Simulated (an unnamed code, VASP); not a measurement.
**Two plane-wave programs on HfSi4**

```
Hf Si
1.0
    -2.93544    2.93544    2.93544
     2.93544   -2.93544    2.93544
     2.93544    2.93544   -2.93544
Hf Si
1 4
Cartesian
  0.0000 0.0000 0.0000
  1.4677 1.4677 -1.4677
  1.4677 -1.4677 1.4677
  -1.4677 1.4677 1.4677
  1.4677 1.4677 1.4677
```

Change from the starting cell: species swapped into the MnGa4 type (Im-3m, No. 229).

Alike in both runs: task relaxation of cell and atoms; functional PBE; k mesh 10 × 10 × 10; occupations gaussian, width 0.1 eV; no spin polarisation.

|  | VASP | unnamed code |
| --- | --- | --- |
| version | VASP 6.6.1 | unnamed code |
| potentials or method | VASP PAW PBE potentials, release 64 (Hf_pv, Si) | scalar-relativistic, plane waves, PAW |
| plane-wave cutoff (eV) | 600 | 420 |
| valence electrons in the cell | 26 | 42 |

```tsv
	VASP	unnamed code	unnamed code less VASP
gap on the k mesh at the Fermi level, each at its own relaxed structure (eV)	none	none	-
relaxed volume (Å³/atom)	20.54	20.42	-0.117
relaxed length of the cell vector where the two differ most in proportion (Å)	5.109	5.100	-0.0097
```

A gap of «none» marks a metal or a gap that the smearing closes. VASP's potentials hold 26 valence electrons a cell and the unnamed code's 42, so a difference there can come from the potentials and not from the codes.

Neither program's run includes spin-orbit coupling.

How long it took:

- unnamed code: 73 s of wall time on 1 thread of an Intel Xeon at 2.5 GHz (Skylake/Cascade Lake), started by `dft run input.yaml --threads 1 --pin off --max-ram 2560MiB --backend cpu --events-out ev --progress --plain --runs-dir out`.

Each run was timed once on a host shared with other jobs, which can slow it. The unnamed code's time covers its whole relaxation, of 4 steps. The unnamed code was a development build.
